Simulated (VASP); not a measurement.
# PaTe in VASP: a series of runs

The runs below take PaTe through single point, with PBE.

Program: VASP 6.6.1. These are calculated values, not measurements. Logs are shortened: lines on timing, memory, paths and dates and some standing lists are left out, and cuts for length are marked.

## (1) The cell of the first run

It takes space group Pm-3m (No. 221, cubic). The conventional cell has a = 3.736 Å, b = 3.736 Å, c = 3.736 Å, α = 90.00°, β = 90.00°, γ = 90.00°. Pa (site symmetry m-3m) has 8 Te at 3.24 Å and 6 Pa at 3.74 Å within 4.3 Å. Within 4.3 Å of Te (site symmetry m-3m) lie 8 Pa at 3.24 Å and 6 Te at 3.74 Å.

## (2) Single point, PBE, collinear spin

INCAR reads:

```
SYSTEM = PaTe
PREC     = Accurate       ! precision mode
ENCUT    = 500            ! plane-wave cutoff, eV
EDIFF    = 1E-6           ! SCF threshold, eV
ISMEAR   = 0              ! smearing method
SIGMA    = 0.05           ! smearing width, eV
LREAL    = .False.        ! projectors in reciprocal space
LASPH    = .True.         ! aspherical terms in the spheres
NELM     = 200            ! most SCF steps
ALGO     = Normal         ! electronic algorithm
ISIF     = 2              ! what is computed and relaxed
LWAVE    = .False.        ! write WAVECAR
LCHARG   = .True.         ! write CHGCAR
ISPIN    = 2              ! spin polarisation
MAGMOM   = 2 -2 0 0       ! initial moments
LORBIT   = 11             ! projections on sites
LMAXMIX  = 6              ! l up to which the mixer works
GGA      = PE             ! functional
LELF     = .True.         ! ELF
LVHAR    = .True.       
NBANDS   = 31             ! bands
GGA_COMPAT= .False.
```

KPOINTS reads:

```
regular mesh
0
Gamma
  10 10 5
  0 0 0
```

POSCAR reads:

```
PaTe
1.0
    3.7364552282      0.0000000000      3.7364552282
    0.0000000000      3.7364552282      3.7364552282
    0.0000000000      0.0000000000      7.4729104564
Pa Te
2 2
Direct
    0.0000000000      0.0000000000      0.0000000000
    0.0000000000      0.0000000000      0.5000000000
    0.5000000000      0.5000000000      0.7500000000
    0.5000000000      0.5000000000      0.2500000000
```

Potentials or basis: VASP PAW PBE potentials, release 64 (Pa, Te).

On the command line:

```bash
$ cat potpaw_PBE.64/Pa/POTCAR potpaw_PBE.64/Te/POTCAR > POTCAR
$ mpirun -np 1 vasp_std > vasp.out
```

OUTCAR:

```text
SYSTEM = PaTe
   PREC = Accurate
   ENCUT = 500
   EDIFF = 1E-6
   ISMEAR = 0
   LREAL = .False.
   LASPH = .True.
   NELM = 200
   ISIF = 2
   ISPIN = 2
   LORBIT = 11
   GGA = PE

 ion  position               nearest neighbor table
   1  0.000  0.000  0.000-   3 3.24   4 3.24   3 3.24   4 3.24   3 3.24   4 3.24   3 3.24   4 3.24

   2  0.000  0.000  0.500-   4 3.24   3 3.24   3 3.24   4 3.24   3 3.24   4 3.24   4 3.24   3 3.24

   3  0.500  0.500  0.750-   2 3.24   1 3.24   1 3.24   2 3.24   1 3.24   2 3.24   2 3.24   1 3.24

   4  0.500  0.500  0.250-   1 3.24   2 3.24   1 3.24   2 3.24   1 3.24   2 3.24   1 3.24   2 3.24

  LATTYP: Found a face centered cubic cell.
 ALAT       =     7.4729104564

  Lattice vectors:

 A1 = (   3.7364552282,  -3.7364552282,   0.0000000000)
 A2 = (   3.7364552282,   0.0000000000,   3.7364552282)
 A3 = (   0.0000000000,  -3.7364552282,   3.7364552282)

Analysis of symmetry for initial positions (statically):
=====================================================================
 Subroutine PRICEL returns following result:

  LATTYP: Found a simple cubic cell.
 ALAT       =     3.7364552282
[... 12 lines left out ...]
 Subroutine GETGRP returns: Found 48 space group operations
 (whereof 48 operations were pure point group operations)
 out of a pool of 48 trial point group operations.

The static configuration has the point symmetry O_h .

Analysis of symmetry for dynamics (positions and initial velocities):
=====================================================================
 Subroutine PRICEL returns following result:

  LATTYP: Found a simple cubic cell.
 ALAT       =     3.7364552282
[... 12 lines left out ...]
 Subroutine GETGRP returns: Found 48 space group operations
 (whereof 48 operations were pure point group operations)
 out of a pool of 48 trial point group operations.

The dynamic configuration has the point symmetry O_h .

Analysis of structural, dynamic, and magnetic symmetry:
=====================================================================
 Subroutine PRICEL returns following result:

  LATTYP: Found a simple cubic cell.
 ALAT       =     3.7364552282
[... 12 lines left out ...]
 Subroutine GETGRP returns: Found 48 space group operations
 (whereof 48 operations were pure point group operations)
[... 127 lines left out ...]
   GGA     = PE    functional components
   LHFCALC =     F    Hartree Fock is set to
   AEXX    =    0.0000 exact exchange contribution
   IVDW    =     0    specifies the selected vdW correction
   LEPSILON=     F    determine dielectric tensor
   LRPA    =     F    only Hartree local field effects (RPA)
 spin polarized calculation
 Gauss-broadening in eV      SIGMA  =   0.05
  energy-cutoff  :      500.00
  volume of cell :      104.33
 maximum number of plane-waves:      2685
 NGX is ok and might be reduce to    40
   NGX = 19   NGY = 19   NGZ = 27

 number of electron      38.0000001 magnetization      -0.0000000

 number of electron      38.0000001 magnetization       0.0000000

 Free energy of the ion-electron system (eV)
  ---------------------------------------------------
  ext. energy  EPLUGINS =         0.00000000
  ---------------------------------------------------
  free energy    TOTEN  =       -27.57847205 eV

  energy without entropy =      -27.56133307  energy(sigma->0) =      -27.56990256

 E-fermi :  11.4022     XC(G=0): -11.2169

 val. band max:       11.3922524311   @ k =   0.4000   0.2000   0.0000
 cond. band min:      11.4031361714   @ k =   0.5000   0.0000   0.4000
 fundamental gap:      0.0108837403
 Fermi energy:        11.4021895489

 spin component 1

 k-point     1 :       0.0000    0.0000    0.0000
  band No.  band energies     occupation
      1     -31.0865      1.00000
      2     -30.9867      1.00000
      3      -7.8052      1.00000
      4      -7.8052      1.00000
      5      -7.8052      1.00000
      6      -7.2652      1.00000
[... 805 lines left out ...]
     30      12.4545      0.00000
     31      12.6481      0.00000

 [... further k-points ...]

 spin component 2

 k-point     1 :       0.0000    0.0000    0.0000
  band No.  band energies     occupation
      1     -31.0865      1.00000
      2     -30.9867      1.00000
      3      -7.8052      1.00000
      4      -7.8052      1.00000
      5      -7.8052      1.00000
      6      -7.2652      1.00000
[... 805 lines left out ...]
     30      12.4545      0.00000
     31      12.6481      0.00000

 [... further k-points ...]

------------------------ aborting loop because EDIFF is reached ----------------------------------------

  FORCE on cell =-STRESS in cart. coord.  units (eV):
  Direction    XX          YY          ZZ          XY          YZ          ZX
  --------------------------------------------------------------------------------------
  -------------------------------------------------------------------------------------
  Total       -0.5899194     -0.5899194     -0.5899194      0.0000000     -0.0000000     -0.0000000
  in kB       -9.0592856     -9.0592856     -9.0592856      0.0000000     -0.0000000     -0.0000000
  external PRESSURE =      -9.0592856 kB  Pullay stress =       0.0000000 kB

 VOLUME and BASIS-vectors are now :
 -----------------------------------------------------------------------------
  energy-cutoff  :      500.00
  volume of cell :      104.33
      direct lattice vectors                 reciprocal lattice vectors
     3.736455228  0.000000000  3.736455228     0.267633342  0.000000000  0.000000000
     0.000000000  3.736455228  3.736455228     0.000000000  0.267633342  0.000000000
     0.000000000  0.000000000  7.472910456    -0.133816671 -0.133816671  0.133816671

 POSITION                                       TOTAL-FORCE (eV/Angst)
 -----------------------------------------------------------------------------------
      0.00000      0.00000      0.00000        -0.000000     -0.000000      0.000000
      0.00000      0.00000      3.73646         0.000000      0.000000      0.000000
      1.86823      1.86823      9.34114        -0.000000      0.000000     -0.000000
      1.86823      1.86823      5.60468        -0.000000      0.000000     -0.000000
 -----------------------------------------------------------------------------------
    total drift:                                0.000000      0.000000      0.000000

  FREE ENERGIE OF THE ION-ELECTRON SYSTEM (eV)
  ---------------------------------------------------
  free  energy   TOTEN  =       -27.5784720500 eV

  energy  without entropy=      -27.5613330710  energy(sigma->0) =      -27.56990256

 total charge

# of ion       s       p       d       f       tot
--------------------------------------------------
    1        2.158   5.828   1.291   1.304  10.581
    2        2.158   5.828   1.291   1.304  10.581
    3        1.337   2.058   0.072   0.000   3.467
    4        1.337   2.058   0.072   0.000   3.467
--------------------------------------------------
tot          6.989  15.773   2.726   2.608  28.096

 magnetization (x)

# of ion       s       p       d       f       tot
--------------------------------------------------
    1        0.000   0.000   0.000   0.000   0.000
    2       -0.000  -0.000  -0.000  -0.000  -0.000
    3        0.000   0.000   0.000   0.000   0.000
    4        0.000   0.000   0.000   0.000   0.000
--------------------------------------------------
tot          0.000   0.000   0.000   0.000   0.000
```

stdout:

```text
POSCAR found type information on POSCAR PaTe
 POSCAR found :  2 types and       4 ions
 scaLAPACK will be used
 LDA part: xc-table for (Slater+PW92), standard interpolation
 POSCAR, INCAR and KPOINTS ok, starting setup
 FFT: planning ... GRIDC
 FFT: planning ... GRID_SOFT
 FFT: planning ... GRID
 WAVECAR not read
 entering main loop
```

Run time: 13 min. Hardware: 1 thread of Intel Xeon 8259CL, shared host; peak memory 0.44 GiB.

What came out:

- Free energy: -27.5785 eV
- Pressure: -0.9 GPa
- Band gap on the k mesh: zero (filled and empty bands overlap)
- Net moment: 0.00 μB per cell
- Valence electrons inside the program's atomic spheres: Pa 10.58; Te 3.47

Levels at points of the mesh, in eV from the Fermi level:
Spin up:
```tsv
k point	band 15	band 16	band 17	band 18	band 19	band 20	band 21	band 22	band 23	band 24
(0.00, 0.00, 0.00)	-2.11	-1.98	-1.98	-1.98	0.33	0.33	0.33	0.46	0.46	0.46
(0.50, 0.00, 0.00)	-2.84	-1.94	-1.86	-1.09	-0.46	0.21	0.31	0.31	0.40	0.40
```
Spin down:
```csv
k point,band 16,band 17,band 18,band 19,band 20,band 21,band 22,band 23
"(0.00, 0.00, 0.00)",-1.98,-1.98,-1.98,0.33,0.33,0.33,0.46,0.46
"(0.50, 0.00, 0.00)",-1.94,-1.86,-1.09,-0.46,0.21,0.31,0.31,0.40
```

Caveat: spin-orbit coupling is left out, which moves the levels of the heavy elements.

## (3) Single point, PBE, collinear spin (atom 2 (Te) moved 0.12 Å along z)

INCAR reads:

```
SYSTEM = PaTe
PREC = Accurate ; ENCUT = 500
EDIFF = 1E-6 ; ISMEAR = 0
SIGMA = 0.05 ; LREAL = .FALSE.
LASPH = .TRUE. ; NELM = 200
ALGO = Normal ; ISIF = 2
LWAVE = .FALSE. ; LCHARG = .FALSE.
ISPIN = 2 ; MAGMOM = 0.92 0
LORBIT = 11 ; LMAXMIX = 6
GGA = PE ; NBANDS = 20
GGA_COMPAT = .FALSE.
```

KPOINTS reads:

```
regular mesh
0
G
  10 10 10
  0 0 0
```

POSCAR reads:

```
PaTe
1.0
    3.7364552282      0.0000000000      0.0000000000
    0.0000000000      3.7364552282      0.0000000000
    0.0000000000      0.0000000000      3.7364552282
Pa Te
1 1
Direct
    0.0000000000      0.0000000000      0.0000000000
    0.5000000000      0.5000000000      0.5321160010
```

Potentials or basis: VASP PAW PBE potentials, release 64 (Pa, Te).

On the command line:

```bash
$ cat potpaw_PBE.64/Pa/POTCAR potpaw_PBE.64/Te/POTCAR > POTCAR
$ mpirun -np 1 vasp_std > vasp.out
```

It took 5.6 min on 1 thread of Intel Xeon 8259CL, shared host; peak memory 0.35 GiB.

The run converged. Its results:

```
Free energy                                           : -13.7766 eV
Pressure                                              : 0.3 GPa
Largest force                                         : 0.576 eV/Å
Band gap on the k mesh                                : zero (filled and empty bands overlap)
Net moment                                            : 1.03 μB per cell
Site moments                                          : Pa +0.88; Te -0.02 μB
Valence electrons inside the program's atomic spheres : Pa 10.60; Te 3.47
```

Forces in eV/Å, atoms in the order of the input:
```
Pa   0.000  0.000  0.576
Te   0.000  0.000 -0.576
```

Stress tensor (GPa, compression positive):
```
0.35 0.00 0.00
0.00 0.35 0.00
0.00 0.00 0.20
```

Levels at points of the mesh, in eV from the Fermi level:
Spin up:
```tsv
k point	band 8	band 9	band 10	band 11	band 12	band 13
(0.00, 0.00, 0.00)	-2.04	-2.04	-1.71	0.22	0.22	0.22
(0.50, 0.00, 0.00)	-2.84	-1.29	-0.55	0.04	0.27	0.27
(0.00, 0.00, 0.50)	-2.86	-1.31	-0.54	0.04	0.27	0.27
(0.50, 0.50, 0.00)	-2.01	-1.96	0.13	0.13	0.69	0.69
(0.00, 0.50, 0.50)	-2.03	-2.00	0.13	0.14	0.76	0.77
(0.50, 0.50, 0.50)	-6.05	0.28	0.28	0.29	0.79	0.79
```
Spin down:
```tsv
k point	band 7	band 8	band 9	band 10	band 11	band 12
(0.00, 0.00, 0.00)	-1.91	-1.91	-1.91	-1.46	0.62	0.62
(0.50, 0.00, 0.00)	-2.82	-2.77	-0.86	-0.22	0.57	0.71
(0.00, 0.00, 0.50)	-2.79	-2.79	-0.88	-0.20	0.57	0.71
(0.50, 0.50, 0.00)	-4.09	-1.84	-1.63	0.65	0.65	1.04
(0.00, 0.50, 0.50)	-4.11	-1.90	-1.60	0.66	0.67	1.10
(0.50, 0.50, 0.50)	-5.97	-5.96	0.82	0.82	0.82	1.21
```

Caveat: the cell differs from its parent crystal (atom 2 (Te) moved 0.12 Å along z); spin-orbit coupling is left out, which moves the levels of the heavy elements.
